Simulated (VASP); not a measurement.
Input of a VASP 6.6.1 run:

Contents of POSCAR:

```
Ag
1.0
    2.9036957658      0.0000000000      0.0000000000
   -1.4518478829      2.5146742980      0.0000000000
    0.0000000000      0.0000000000      5.0327171093
Ag
2
Direct
    0.3333333333      0.6666666667      0.2500000000
    0.6666666667      0.3333333333      0.7500000000
```

Contents of INCAR.step1:

```
SYSTEM = Ag
PREC = Accurate ; ENCUT = 520
ISMEAR = 0 ; SIGMA = 0.15
LREAL = .False. ; LASPH = .True.
NELM = 80 ; NBANDS = 18
GGA = PE ; ALGO = Normal
EDIFF = 1E-4 ; LWAVE = .True.
LCHARG = .False.
```

The input INCAR.step2:

```
SYSTEM = Ag
PREC = Accurate ; ENCUT = 520
EDIFF = 1E-7 ; ISMEAR = 0
SIGMA = 0.15 ; LREAL = .False.
LASPH = .True. ; NELM = 80
ALGO = Normal ; ISIF = 2
LWAVE = .False. ; LCHARG = .True.
METAGGA = R2SCAN ; LMIXTAU = .True.
LELF = .True. ; LVHAR = .True.
NBANDS = 18 ; ISTART = 1
```

Contents of KPOINTS:

```
regular mesh
0
Gamma
  24 24 14
  0 0 0
```

Potentials or basis: VASP PAW PBE potentials, release 64 (Ag).

Command:

```sh
$ cat potpaw_PBE.64/Ag/POTCAR > POTCAR
$ cp INCAR.step1 INCAR
$ mpirun -np 1 vasp_std > vasp.out
$ cp INCAR.step2 INCAR
$ mpirun -np 1 vasp_std > vasp.out
```

Q: Estimate the band gap on the k mesh.

A: Zero (bands 11 and 12 overlap by 7.99 eV).

Q: Predict the pressure.

A: -4.7 GPa.

Stress tensor (GPa, compression positive):
```
-3.37  0.00  0.00
 0.00 -3.37  0.00
 0.00  0.00 -7.42
```

Caveat: the cell differs from its parent crystal (strain +0.0600 x Voigt [0, 0, 1, 0, 0, 0]); the cell stands under tension; the PAW data sets were made with another functional, which shifts forces and pressure a little.

The r2SCAN single point behind this (2 atoms in its input) took 10 min of wall time on one MPI rank of Intel Xeon Platinum 8488C (Sapphire Rapids). The host was shared with other jobs, which can slow a run.
